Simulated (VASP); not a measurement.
Set up this calculation in VASP 6.6.1, as the native input.

```yaml
Task: single point
Functional: PBEsol
Potentials_or_basis: VASP PAW PBE potentials, release 64 (Cd, Te, Se)
Cutoff: 500 eV
k_mesh: 1 × 1 × 1, shifted
Occupations: fermi-dirac, width 0.05 eV
Spin: no spin polarisation
Dipole_correction: no
Further_INCAR_settings: LREAL = Auto; ALGO = Normal; EDIFF = 1e-06; NBANDS = 326; ISYM = -1
```

The structure of Cd16Te13Se3 lies in POSCAR:

```
Cd16Te13Se3
1.0
   12.8246368978      0.0000000000      0.0000000000
    0.0000000000     12.8246368978      0.0000000000
    0.0000000000      0.0000000000     12.8246368978
Cd Te Se
32 26 6
Direct
    0.0007810000      0.9994200000      0.0019010000
    0.0002820000      0.9980450000      0.4987170000
    0.0067370000      0.5077370000      0.0064330000
    0.0060910000      0.4954090000      0.4937250000
    0.4933570000      0.9913860000      0.0066880000
    0.5047620000      0.9935780000      0.4939580000
    0.4931580000      0.5071540000      0.9957280000
    0.5041750000      0.5079310000      0.5047040000
    0.2503100000      0.2499490000      0.0002250000
    0.2463800000      0.2574100000      0.4928780000
    0.2565100000      0.7435060000      0.0066450000
    0.2502610000      0.7499650000      0.4999550000
    0.7487500000      0.2517250000      0.0016230000
    0.7507070000      0.2499560000      0.5004100000
    0.7504100000      0.7503200000      0.0001560000
    0.7382550000      0.7485180000      0.4987400000
    0.2577310000      0.9925170000      0.2429340000
    0.2508560000      0.9983260000      0.7485860000
    0.2403260000      0.5017960000      0.2510290000
    0.2573690000      0.5076140000      0.7572890000
    0.7443800000      0.9924890000      0.2576270000
    0.7482630000      0.9983020000      0.7515870000
    0.7485950000      0.5019470000      0.2489980000
    0.7442340000      0.5076560000      0.7425470000
    0.0062610000      0.2547380000      0.2560720000
    0.0005730000      0.2533350000      0.7508990000
    0.0065360000      0.7423950000      0.2439180000
    0.0001190000      0.7498050000      0.7495310000
    0.4988430000      0.2525620000      0.2498240000
    0.4988810000      0.2492060000      0.7493430000
    0.4986960000      0.7605690000      0.2506530000
    0.4988630000      0.7377260000      0.7513790000
    0.1269580000      0.1243210000      0.1276430000
    0.1254750000      0.1269540000      0.6225830000
    0.1263950000      0.6225680000      0.6249010000
    0.6229000000      0.1208060000      0.1266870000
    0.6238300000      0.1225660000      0.6229370000
    0.6204590000      0.6284240000      0.1252340000
    0.3715150000      0.3793970000      0.1252650000
    0.3743240000      0.3786110000      0.6243110000
    0.3790050000      0.8709880000      0.6251330000
    0.8783710000      0.3768230000      0.1264410000
    0.8748870000      0.3782830000      0.6233140000
    0.8750460000      0.8729390000      0.1279280000
    0.8708880000      0.8720450000      0.6222910000
    0.3742990000      0.1228210000      0.3735110000
    0.3753290000      0.1220120000      0.8767760000
    0.3750330000      0.6259890000      0.3721720000
    0.8747360000      0.1243600000      0.3734500000
    0.8746590000      0.1250430000      0.8753460000
    0.8749800000      0.6257990000      0.3752540000
    0.8747060000      0.6236220000      0.8748550000
    0.1268550000      0.3794360000      0.8766340000
    0.1265190000      0.8729370000      0.3705790000
    0.1287060000      0.8705410000      0.8786650000
    0.6240810000      0.3773170000      0.3767940000
    0.6227570000      0.3792340000      0.8733690000
    0.6201260000      0.8708640000      0.8748480000
    0.1295290000      0.6251150000      0.1248360000
    0.6224430000      0.6276980000      0.6243190000
    0.3743670000      0.8691150000      0.1244470000
    0.3742460000      0.6278930000      0.8773320000
    0.1257070000      0.3771940000      0.3724730000
    0.6225370000      0.8712470000      0.3748110000
```

The input as run:

INCAR

```
ALGO = Normal
EDIFF = 1E-6
ENCUT = 500
GGA = PS
GGA_COMPAT = F
ISIF = 2
ISMEAR = -1
ISYM = -1
KPAR = 1
LASPH = T
LCHARG = F
LREAL = Auto
LWAVE = F
NBANDS = 326
NELM = 120
PREC = Accurate
SIGMA = 0.05
```

KPOINTS

```
explicit points
1
Reciprocal
  0.25000000   0.25000000   0.25000000 1
```

Potentials or basis: VASP PAW PBE potentials, release 64 (Cd, Te, Se).

Command:

```sh
$ cat potpaw_PBE.64/Cd/POTCAR potpaw_PBE.64/Te/POTCAR potpaw_PBE.64/Se/POTCAR > POTCAR
$ mpirun -np 4 vasp_std > vasp.out
```

It gave:

```yaml
Pressure: 0.2 GPa
Largest_force: 0.023 eV/Å
Band_gap_on_the_k_mesh: 1.53 eV
```

Caveat: the PAW data sets were made with another functional, which shifts forces and pressure a little; spin-orbit coupling is left out, which moves the levels of the heavy elements; a shifted mesh leaves out Γ, where band edges can lie.

Run time: 4.1 min on 4 MPI ranks on Intel(R) Xeon(R) 6975P-C (Granite Rapids), on a shared host, peak memory 0.68 GiB a rank.
